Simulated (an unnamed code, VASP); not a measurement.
**Ni in VASP and in the unnamed code**

```
Ni
1.0
     0.00000    1.71246    1.71246
     1.71246    0.00000    1.71246
     1.71246    1.71246    0.00000
Ni
1
Direct
  0.00000 0.00000 0.00000
```

Alike in both runs: task single point; functional LDA; k mesh 16 × 16 × 16; occupations methfessel-paxton of order 1, width 0.01 eV; collinear spin.

```csv
,VASP,unnamed code
version,VASP 6.6.1,unnamed code
potentials or method,"VASP PAW LDA potentials, release 64 (Ni), cutoff 520 eV","plane waves (420 eV) with PAW, scalar-relativistic"
valence electrons in the cell,10,18
```

VASP gave:

- pressure (GPa): -0.7
- net moment per atom (μB): 0.57
- size of the moment on the site where the two differ most (μB): 0.57

Q: Estimate the unnamed code's values.

A: Pressure (GPa): -0.7; net moment per atom (μB): 0.57; size of the moment on the site where the two differ most (μB): 0.59.

LDA's correlation is that of Perdew and Zunger in VASP and of Perdew and Wang (1992) in the unnamed code. Site moments also hang on the region over which each program counts them. VASP's potentials hold 10 valence electrons a cell and the unnamed code's 18, so a difference there can come from the potentials and not from the codes. The unnamed code's warnings: stability check not made.

How long it took:

- unnamed code: 1.9 s of wall time on 2 threads of an Arm Neoverse V2, started by `dft run input.yaml --threads 2 --pin off --max-ram 5120MiB --backend cpu --events-out ev --progress --plain --runs-dir out`.

Each time is that of a single run on a host shared with other jobs, which can slow it. A time includes anything else that the run computed. The unnamed code was a development build. These times show the scale of the cost.
